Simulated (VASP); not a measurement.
# ZrS2 in VASP: a series of runs

The runs below take ZrS2 through single point, with PBE+D3(BJ).

Program: VASP 6.6.1. These are calculated values, not measurements. Logs are shortened: lines on timing, memory, paths and dates and some standing lists are left out, and cuts for length are marked.

### Step 1. The cell of the first run

The cell holds a slab with vacuum, 3 atoms: a = 3.771 Å, b = 3.771 Å, c = 32.000 Å, α = 90.00°, β = 90.00°, γ = 120.00°.

### Step 2. Single point, PBE+D3(BJ)

INCAR reads:

```
SYSTEM = ZrS2
  PREC = Accurate
  ENCUT = 400
  EDIFF = 1E-6
  ISMEAR = 0
  SIGMA = 0.02
  LREAL = .False.
  LASPH = .True.
  NELM = 120
  ALGO = Normal
  ISIF = 2
  LWAVE = .False.
  LCHARG = .False.
  LDIPOL = .True.
  IDIPOL = 3
  DIPOL = 0.5 0.5 0.500
  GGA = PE
  IVDW = 12
  NBANDS = 19
  GGA_COMPAT = .False.
  NELMDL = -8
```

KPOINTS reads:

```
Automatic mesh
0
Gamma
  9 9 1
  0 0 0
```

POSCAR reads:

```
ZrS2
1.0
    3.7710000000      0.0000000000      0.0000000000
   -1.8855000000      3.2657817977      0.0000000000
    0.0000000000      0.0000000000     32.0000000000
Zr S
1 2
Direct
    0.0000000000      0.0000000000      0.5000000000
    0.3333333333      0.6666666667      0.5455781250
    0.6666666667      0.3333333333      0.4544218750
```

Potentials or basis: VASP PAW PBE potentials, release 64 (Zr_sv, S).

On the command line:

```bash
> cat potpaw_PBE.64/Zr_sv/POTCAR potpaw_PBE.64/S/POTCAR > POTCAR
> mpirun -np 1 vasp_std > vasp.out
```

OUTCAR:

```text
SYSTEM = ZrS2
   PREC = Accurate
   ENCUT = 400
   EDIFF = 1E-6
   ISMEAR = 0
   LREAL = .False.
   LASPH = .True.
   NELM = 120
   ISIF = 2
   GGA = PE
   IVDW = 12
   NELMDL = -8
 IVDW          = 12

 ion  position               nearest neighbor table
   1  0.000  0.000  0.500-   2 2.62   3 2.62   3 2.62   2 2.62   3 2.62   2 2.62
   2  0.333  0.667  0.546-   1 2.62   1 2.62   1 2.62
   3  0.667  0.333  0.454-   1 2.62   1 2.62   1 2.62

  LATTYP: Found a hexagonal cell.
 ALAT       =     3.7710000000
 C/A-ratio  =     8.4858127818

  Lattice vectors:

 A1 = (   3.7710000000,   0.0000000000,   0.0000000000)
 A2 = (  -1.8855000000,   3.2657817977,   0.0000000000)
 A3 = (   0.0000000000,   0.0000000000,  32.0000000000)

Analysis of symmetry for initial positions (statically):
=====================================================================
 Subroutine PRICEL returns:
 Original cell was already a primitive cell.

 Routine SETGRP: Setting up the symmetry group for a
 hexagonal supercell.

 Subroutine GETGRP returns: Found 12 space group operations
 (whereof 12 operations were pure point group operations)
 out of a pool of 24 trial point group operations.

The static configuration has the point symmetry D_3d.

Analysis of symmetry for dynamics (positions and initial velocities):
=====================================================================
 Subroutine PRICEL returns:
 Original cell was already a primitive cell.

 Routine SETGRP: Setting up the symmetry group for a
 hexagonal supercell.

 Subroutine GETGRP returns: Found 12 space group operations
 (whereof 12 operations were pure point group operations)
 out of a pool of 24 trial point group operations.

The dynamic configuration has the point symmetry D_3d.

 Subroutine INISYM returns: Found 12 space group operations
 (whereof 12 operations are pure point group operations),
 and found     1 'primitive' translations

----------------------------------------------------------------------------------------

                                     Primitive cell

  volume of cell :     394.0884

  direct lattice vectors                    reciprocal lattice vectors
     3.771000000  0.000000000  0.000000000     0.265181649  0.153102697  0.000000000
    -1.885500000  3.265781798  0.000000000     0.000000000  0.306205393  0.000000000
     0.000000000  0.000000000 32.000000000     0.000000000  0.000000000  0.031250000

  length of vectors
     3.771000000  3.771000000 32.000000000     0.306205393  0.306205393  0.031250000

  position of ions in fractional coordinates (direct lattice)
     0.000000000  0.000000000  0.500000000
     0.333333333  0.666666667  0.545578125
     0.666666667  0.333333333  0.454421875

  ion indices of the primitive-cell ions
   primitive index   ion index
                 1           1
                 2           2
                 3           3

----------------------------------------------------------------------------------------

 KPOINTS: Automatic mesh

Automatic generation of k-mesh.
 Grid dimensions read from file:
 generate k-points for:    9    9    1

 Generating k-lattice:

  Cartesian coordinates                     Fractional coordinates (reciprocal lattice)
     0.029464628  0.017011411  0.000000000     0.111111111  0.000000000  0.000000000
     0.000000000  0.034022821  0.000000000     0.000000000  0.111111111  0.000000000
     0.000000000  0.000000000  0.031250000     0.000000000  0.000000000  1.000000000

  Length of vectors
     0.034022821  0.034022821  0.031250000

  Shift w.r.t. Gamma in fractional coordinates (k-lattice)
     0.000000000  0.000000000  0.000000000

 Subroutine IBZKPT returns following result:
 ===========================================

 Found     12 irreducible k-points:

 Following reciprocal coordinates:
            Coordinates               Weight
  0.000000  0.000000  0.000000      1.000000
  0.111111 -0.000000  0.000000      6.000000
  0.222222  0.000000  0.000000      6.000000
  0.333333  0.000000  0.000000      6.000000
  0.444444  0.000000  0.000000      6.000000
  0.111111  0.111111  0.000000      6.000000
  0.222222  0.111111  0.000000     12.000000
  0.333333  0.111111  0.000000     12.000000
  0.444444  0.111111  0.000000      6.000000
  0.222222  0.222222  0.000000      6.000000
  0.333333  0.222222  0.000000     12.000000
  0.333333  0.333333  0.000000      2.000000
   k-points           NKPTS =     12   k-points in BZ     NKDIM =     12   number of bands    NBANDS=     19
   number of dos      NEDOS =    301   number of ions     NIONS =      3
   total plane-waves  NPLWV = 164640
   dimension x,y,z NGX =    28 NGY =   28 NGZ =  210
   dimension x,y,z NGXF=    56 NGYF=   56 NGZF=  420
   ions per type =               1   2
   NGX,Y,Z   is equivalent  to a cutoff of  12.34, 12.34, 10.91 a.u.
   NGXF,Y,Z  is equivalent  to a cutoff of  24.69, 24.69, 21.82 a.u.
 SYSTEM =  ZrS2
   PREC   = accura    normal or accurate (medium, high low for compatibility)
   ISTART =      0    job   : 0-new  1-cont  2-samecut
   ICHARG =      2    charge: 1-file 2-atom 10-const
   ISPIN  =      1    spin polarized calculation?
   LNONCOLLINEAR =      F non collinear calculations
   LSORBIT =      F    spin-orbit coupling
   LASPH  =      T    aspherical Exc in radial PAW
   ENCUT  =  400.0 eV  29.40 Ry    5.42 a.u.   6.15  6.15 52.18*2*pi/ulx,y,z
   NELM   =    120;   NELMIN=  2; NELMDL= -8     # of ELM steps
   EDIFF  = 0.1E-05   stopping-criterion for ELM
   LREAL  =      F    real-space projection
   EDIFFG = 0.1E-04   stopping-criterion for IOM
   NSW    =      0    number of steps for IOM
   IBRION =     -1    ionic relax: 0-MD 1-quasi-New 2-CG
   NFREE  =      0    steps in history (QN), initial steepest desc. (CG)
   ISIF   =      2    stress and relaxation
   ISYM   =      2    0-nonsym 1-usesym 2-fastsym
   POTIM  = 0.5000    time-step for ionic-motion
   TEBEG  =    0.0;   TEEND  =   0.0 temperature during run
   PSTRESS=    0.0 pullay stress
   NELECT =      24.0000    total number of electrons
   NUPDOWN=      -1.0000    fix difference up-down
   EMIN   =  10.00;   EMAX   =-10.00  energy-range for DOS
   EFERMI =   0.00;   METHOD = LEGACY
   ISMEAR =     0;   SIGMA  =   0.02  broadening in eV -4-tet -1-fermi 0-gaus
   EFERMI_NEDOS =   21; number of points for ismear=-14 and -15
   IALGO  =     38    algorithm
   IMIX   =      4    mixing-type and parameters
     AMIX     =   0.40;   BMIX     =  1.00
     AMIX_MAG =   1.60;   BMIX_MAG =  1.00
  volume/ion in A,a.u.               =     131.36       886.48
  Fermi-wavevector in a.u.,A,eV,Ry     =   0.644091  1.217156  5.644424  0.414853
  Thomas-Fermi vector in A             =   1.711306
   LORBIT       =      0    0 simple, 1 ext, 2 COOP (PROOUT), +10 PAW based schemes
   GGA     = PE    functional components
   LHFCALC =     F    Hartree Fock is set to
   AEXX    =    0.0000 exact exchange contribution
   IVDW    =    12    specifies the selected vdW correction
   LEPSILON=     F    determine dielectric tensor
   LRPA    =     F    only Hartree local field effects (RPA)
 non-spin polarized calculation
 Gauss-broadening in eV      SIGMA  =   0.02
  energy-cutoff  :      400.00
  volume of cell :      394.09
 maximum number of plane-waves:      7190
 NGX is ok and might be reduce to    28
   NGX = 13   NGY = 13   NGZ =105

 dipolmoment           0.000000      0.000000      0.000000 electrons x Angstroem

 number of electron      24.0000002 magnetization

 dipolmoment           0.000000      0.000000     -0.000000 electrons x Angstroem

 Free energy of the ion-electron system (eV)
  ---------------------------------------------------
  ext. energy  EPLUGINS =         0.00000000
  ---------------------------------------------------
  free energy    TOTEN  =       -21.37352217 eV

  energy without entropy =      -21.37352217  energy(sigma->0) =      -21.37352217

 E-fermi :  -4.4906     XC(G=0):  -2.0275

 val. band max:       -4.6594150931   @ k =   0.0000   0.0000   0.0000
 cond. band min:      -3.3499908834   @ k =   0.4444   0.0000   0.0000
 fundamental gap:      1.3094242098
 Fermi energy:        -4.4905892091

 k-point     1 :       0.0000    0.0000    0.0000
  band No.  band energies     occupation
      1     -53.7150      2.00000
      2     -31.7280      2.00000
      3     -31.6024      2.00000
      4     -31.6024      2.00000
      5     -16.7284      2.00000
      6     -15.6965      2.00000
[... 11 lines left out ...]
     18       0.8096      0.00000
     19       1.4906      0.00000

 k-point     2 :       0.1111   -0.0000    0.0000
  band No.  band energies     occupation
      1     -53.7136      2.00000
      2     -31.7235      2.00000
      3     -31.6246      2.00000
      4     -31.6072      2.00000
      5     -16.6221      2.00000
      6     -15.7123      2.00000
[... 11 lines left out ...]
     18       1.1722      0.00000
     19       1.7574      0.00000

 k-point     3 :       0.2222    0.0000    0.0000
  band No.  band energies     occupation
      1     -53.7099      2.00000
      2     -31.7121      2.00000
      3     -31.6800      2.00000
      4     -31.6194      2.00000
      5     -16.3459      2.00000
      6     -15.7471      2.00000
[... 11 lines left out ...]
     18       1.9204      0.00000
     19       2.2864      0.00000

 k-point     4 :       0.3333    0.0000    0.0000
  band No.  band energies     occupation
      1     -53.7058      2.00000
      2     -31.7435      2.00000
      3     -31.6978      2.00000
      4     -31.6333      2.00000
      5     -16.0547      2.00000
      6     -15.7360      2.00000
[... 11 lines left out ...]
     18       2.1504      0.00000
     19       3.0104      0.00000

 k-point     5 :       0.4444    0.0000    0.0000
  band No.  band energies     occupation
      1     -53.7030      2.00000
      2     -31.7836      2.00000
      3     -31.6893      2.00000
      4     -31.6423      2.00000
      5     -15.9703      2.00000
      6     -15.6009      2.00000
[... 11 lines left out ...]
     18       1.8264      0.00000
     19       2.5207      0.00000

 k-point     6 :       0.1111    0.1111    0.0000
  band No.  band energies     occupation
      1     -53.7110      2.00000
      2     -31.7154      2.00000
      3     -31.6615      2.00000
      4     -31.6177      2.00000
      5     -16.4293      2.00000
      6     -15.7390      2.00000
[... 11 lines left out ...]
     18       1.7643      0.00000
     19       2.1316      0.00000

 k-point     7 :       0.2222    0.1111    0.0000
  band No.  band energies     occupation
      1     -53.7071      2.00000
      2     -31.7165      2.00000
      3     -31.7025      2.00000
      4     -31.6354      2.00000
      5     -16.1273      2.00000
      6     -15.7673      2.00000
[... 11 lines left out ...]
     18       2.4833      0.00000
     19       2.7379      0.00000

 k-point     8 :       0.3333    0.1111    0.0000
  band No.  band energies     occupation
      1     -53.7037      2.00000
      2     -31.7632      2.00000
      3     -31.6916      2.00000
      4     -31.6512      2.00000
      5     -15.9372      2.00000
      6     -15.6913      2.00000
[... 11 lines left out ...]
     18       2.4504      0.00000
     19       3.0367      0.00000

 k-point     9 :       0.4444    0.1111    0.0000
  band No.  band energies     occupation
      1     -53.7023      2.00000
      2     -31.7816      2.00000
      3     -31.6871      2.00000
      4     -31.6576      2.00000
      5     -15.9221      2.00000
      6     -15.5927      2.00000
[... 11 lines left out ...]
     18       2.2761      0.00000
     19       2.7332      0.00000

 k-point    10 :       0.2222    0.2222    0.0000
  band No.  band energies     occupation
      1     -53.7039      2.00000
      2     -31.7454      2.00000
      3     -31.6934      2.00000
      4     -31.6639      2.00000
      5     -15.8674      2.00000
      6     -15.7853      2.00000
[... 11 lines left out ...]
     18       3.1889      0.00000
     19       3.2048      0.00000

 k-point    11 :       0.3333    0.2222    0.0000
  band No.  band energies     occupation
      1     -53.7018      2.00000
      2     -31.7592      2.00000
      3     -31.6900      2.00000
      4     -31.6848      2.00000
      5     -15.8115      2.00000
      6     -15.6723      2.00000
[... 11 lines left out ...]
     18       3.2135      0.00000
     19       3.5230      0.00000

 k-point    12 :       0.3333    0.3333    0.0000
  band No.  band energies     occupation
      1     -53.7011      2.00000
      2     -31.7307      2.00000
      3     -31.7307      2.00000
      4     -31.6837      2.00000
      5     -15.7132      2.00000
      6     -15.7132      2.00000
[... 11 lines left out ...]
     18       3.8503      0.00000
     19       4.2472      0.00000

------------------------ aborting loop because EDIFF is reached ----------------------------------------

 vacuum level on the upper side and lower side of the slab       (xc-potential included)        -0.008        -0.008

 Edisp (eV)   -0.68530

 E8    (eV) :    -0.3110

  FORCE on cell =-STRESS in cart. coord.  units (eV):
  Direction    XX          YY          ZZ          XY          YZ          ZX
  --------------------------------------------------------------------------------------
  -------------------------------------------------------------------------------------
  Total      -3.11897    -3.11897    -1.69688    -0.00000     0.00000     0.00000
  in kB     -12.68026   -12.68026    -6.89872    -0.00000     0.00000     0.00000
  external pressure =      -10.75 kB  Pullay stress =        0.00 kB

 VOLUME and BASIS-vectors are now :
 -----------------------------------------------------------------------------
  energy-cutoff  :      400.00
  volume of cell :      394.09
      direct lattice vectors                 reciprocal lattice vectors
     3.771000000  0.000000000  0.000000000     0.265181649  0.153102697  0.000000000
    -1.885500000  3.265781798  0.000000000     0.000000000  0.306205393  0.000000000
     0.000000000  0.000000000 32.000000000     0.000000000  0.000000000  0.031250000

 POSITION                                       TOTAL-FORCE (eV/Angst)
 -----------------------------------------------------------------------------------
      0.00000      0.00000     16.00000         0.000000      0.000000      0.000000
     -0.00000      2.17719     17.45850        -0.000000      0.000000     -0.567484
      1.88550      1.08859     14.54150         0.000000     -0.000000      0.567484
 -----------------------------------------------------------------------------------
    total drift:                               -0.000000     -0.000000     -0.000000

  FREE ENERGIE OF THE ION-ELECTRON SYSTEM (eV)
  ---------------------------------------------------
  free  energy   TOTEN  =       -22.0588253769 eV

  energy  without entropy=      -22.0588253769  energy(sigma->0) =      -22.05882538

 vacuum level on the upper side and lower side of the slab         1.907         1.907
```

Run time: 4 min. Hardware: 1 thread of Intel Xeon (Emerald Rapids), shared host; peak memory 0.42 GiB.

Results:

```yaml
Free_energy: -22.0588 eV
Largest_force: 0.567 eV/Å
Band_gap_on_the_k_mesh: 1.31 eV (least direct gap 1.69 eV)
Dispersion_energy_per_atom: -0.228 eV
```

Forces in eV/Å, atoms in the order of the input:
```
Zr   0.000  0.000  0.000
S    0.000  0.000 -0.567
S    0.000  0.000  0.567
```

[end of part 1 of 2]
